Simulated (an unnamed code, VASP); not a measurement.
**One calculation of LiNbO3, two programs**

File INCAR:

```
ALGO     = Normal         # electronic algorithm
EDIFF    = 1E-6           # SCF threshold, eV
ENCUT    = 520            # plane-wave cutoff, eV
GGA      = PE             # functional
ISIF     = 2              # what is computed and relaxed
ISMEAR   = 0              # smearing method
LASPH    = T              # aspherical terms in the spheres
LCHARG   = T              # write CHGCAR
LELF     = T              # ELF
LREAL    = F              # projectors in reciprocal space
LVHAR    = T            
LWAVE    = F              # write WAVECAR
NBANDS   = 45             # bands
NELM     = 100            # most SCF steps
PREC     = Accurate       # precision mode
SIGMA    = 0.05           # smearing width, eV
```

Contents of KPOINTS:

```
k-points
0
Gamma
  6 6 6
```

File POSCAR:

```
LiNbO3
1.0
    2.4896500000      1.4374000978      4.5218333333
   -2.4896500000      1.4374000978      4.5218333333
    0.0000000000     -2.8748001953      4.5218333334
Li Nb O
2 2 6
Direct
    0.2500000000      0.2500000000      0.2500000000
    0.7500000000      0.7500000000      0.7500000000
    0.0000000000      0.0000000000      0.0000000000
    0.5000000000      0.5000000000      0.5000000000
    0.1303353734      0.3696646266      0.7500000000
    0.7500000000      0.1303353734      0.3696646266
    0.3696646266      0.7500000000      0.1303353734
    0.8696646266      0.6303353734      0.2500000000
    0.2500000000      0.8696646266      0.6303353734
    0.6303353734      0.2500000000      0.8696646266
```

Input for the unnamed code:

```yaml
crystal:
  lattice:
    - [2.48965, 1.4374000978, 4.5218333333]
    - [-2.48965, 1.4374000978, 4.5218333333]
    - [0.0, -2.8748001953, 4.5218333334]
  atoms:
    - { symbol: Li, position: [0.25, 0.25, 0.25] }
    - { symbol: Li, position: [0.75, 0.75, 0.75] }
    - { symbol: Nb, position: [0.0, 0.0, 0.0] }
    - { symbol: Nb, position: [0.5, 0.5, 0.5] }
    - { symbol: O, position: [0.1303353734, 0.3696646266, 0.75] }
    - { symbol: O, position: [0.75, 0.1303353734, 0.3696646266] }
    - { symbol: O, position: [0.3696646266, 0.75, 0.1303353734] }
    - { symbol: O, position: [0.8696646266, 0.6303353734, 0.25] }
    - { symbol: O, position: [0.25, 0.8696646266, 0.6303353734] }
    - { symbol: O, position: [0.6303353734, 0.25, 0.8696646266] }
basis:
  ecutwfc: 520.0
kpoints:
  mp_grid: { grid: [6, 6, 6] }
hamiltonian:
  xc: pbe
  pseudopotentials: { kind: paw, paw: { folder: soft_1 } }
scf:
  occupations: { method: gaussian, width: 0.05 }
output:
  forces: true
  stress: true
  eigenvalues: true
  write_density: true
  write_potential: true
  elf: true
  volumetric_format: npy
```

Alike in both runs: task single point; functional PBE; k mesh 6 × 6 × 6; occupations gaussian, width 0.05 eV; no spin polarisation.

|  | VASP | unnamed code |
| --- | --- | --- |
| version | VASP 6.6.1 | unnamed code |
| potentials or method | VASP PAW PBE potentials, release 64 (Li_sv, Nb_sv, O) | scalar-relativistic, plane waves, PAW |
| plane-wave cutoff (eV) | 520 | 520 |
| valence electrons in the cell | 68 | 68 |

|  | VASP | unnamed code | unnamed code less VASP |
| --- | --- | --- | --- |
| gap on the k mesh at the Fermi level (eV) | 2.83 | 2.85 | +0.023 |
| least direct gap on the mesh (eV) | 2.98 | 2.99 | +0.012 |
| rms of the force components (eV/Å) | 0.439 | 0.457 | +0.0175 |

Atom by atom the forces differ by 0.017 eV/Å (rms over components). With one functional, cell and mesh, what is left measures potentials, basis and numerics.

Noted on VASP's run: the cutoff is under 1.25 times that of the potentials, so the pressure is a little rough.

Cost of the runs:

|  | unnamed code | VASP |
| --- | --- | --- |
| wall time | 16 s | not given |
| run on | 2 threads | 1 core |
| processor | Arm Neoverse N1 | Intel Xeon 6975P-C (Granite Rapids) |
| launch command | `dft run input.yaml --threads 2 --pin off --max-ram 4096MiB --backend cpu --events-out ev --progress --plain --runs-dir out` | `mpirun -np 1 vasp_std > vasp.out` |

Each time is that of a single run on a host shared with other jobs, which can slow it. A run may also have computed things that aren't shown. The unnamed code was a development build.
